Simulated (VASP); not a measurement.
Write the native input for VASP 6.6.1 that does the following.

```
Task                   : single point
Functional             : r2SCAN
Potentials or basis    : VASP PAW PBE potentials, release 64 (Y_sv, La, N)
Cutoff                 : 660 eV
k mesh                 : 6 × 6 × 4
Occupations            : gaussian, width 0.01 eV
Spin                   : no spin polarisation
Dipole correction      : no
Further INCAR settings : ALGO = Normal; EDIFF = 1e-06; NBANDS = 24
```

The system is LaYN2.

```
Y La N
1.0
     4.05155    0.00000    0.00000
    -2.02578    3.50875    0.00000
     0.00000    0.00000    5.54344
Y La N
1 1 2
Direct
  0.33333 0.66667 0.97675
  0.66667 0.33333 0.46486
  0.33333 0.66667 0.38338
  0.66667 0.33333 0.92500
```

These files were run (other wordings do the same):

POSCAR

```
LaYN2
1.0
    4.0515511915      0.0000000000      0.0000000000
   -2.0257755957      3.5087462565      0.0000000000
    0.0000000000      0.0000000000      5.5434424525
Y La N
1 1 2
Direct
    0.3333333333      0.6666666667     -0.0232467171
    0.6666666667      0.3333333333      0.4648607815
    0.3333333333      0.6666666667      0.3833810853
    0.6666666667      0.3333333333      0.9250048503
```

INCAR.step1

```
PREC = Accurate
ENCUT = 660
ISMEAR = 0
SIGMA = 0.01
LREAL = F
LASPH = T
NELM = 200
NBANDS = 24
GGA = PE
ALGO = Normal
EDIFF = 1E-5
LWAVE = T
LCHARG = F
GGA_COMPAT = F
LMAXMIX = 6
```

INCAR.step2

```
PREC = Accurate
ENCUT = 660
EDIFF = 1E-6
ISMEAR = 0
SIGMA = 0.01
LREAL = F
LASPH = T
NELM = 200
ALGO = Normal
ISIF = 2
LWAVE = F
LCHARG = F
METAGGA = R2SCAN
LMIXTAU = T
NBANDS = 24
ISTART = 1
GGA_COMPAT = F
LMAXMIX = 6
```

KPOINTS

```
Automatic mesh
0
Gamma
  6 6 4
```

Potentials or basis: VASP PAW PBE potentials, release 64 (Y_sv, La, N).

Launch:

```sh
$ cat potpaw_PBE.64/Y_sv/POTCAR potpaw_PBE.64/La/POTCAR potpaw_PBE.64/N/POTCAR > POTCAR
$ cp INCAR.step1 INCAR
$ mpirun -np 1 vasp_std > vasp.out
$ cp INCAR.step2 INCAR
$ mpirun -np 1 vasp_std > vasp.out
```

It gave:

| Item | Value |
| --- | --- |
| Pressure | -0.1 GPa |
| Largest force | 0.029 eV/Å |
| Band gap on the k mesh | 2.19 eV (least direct gap 2.32 eV) |

Caveat: the PAW data sets were made with another functional, which shifts forces and pressure a little; spin-orbit coupling is left out, which moves the levels of the heavy elements.

Wall time 5.5 min on 1 thread of Intel Xeon 8481C, on a shared host, peak memory 0.33 GiB.
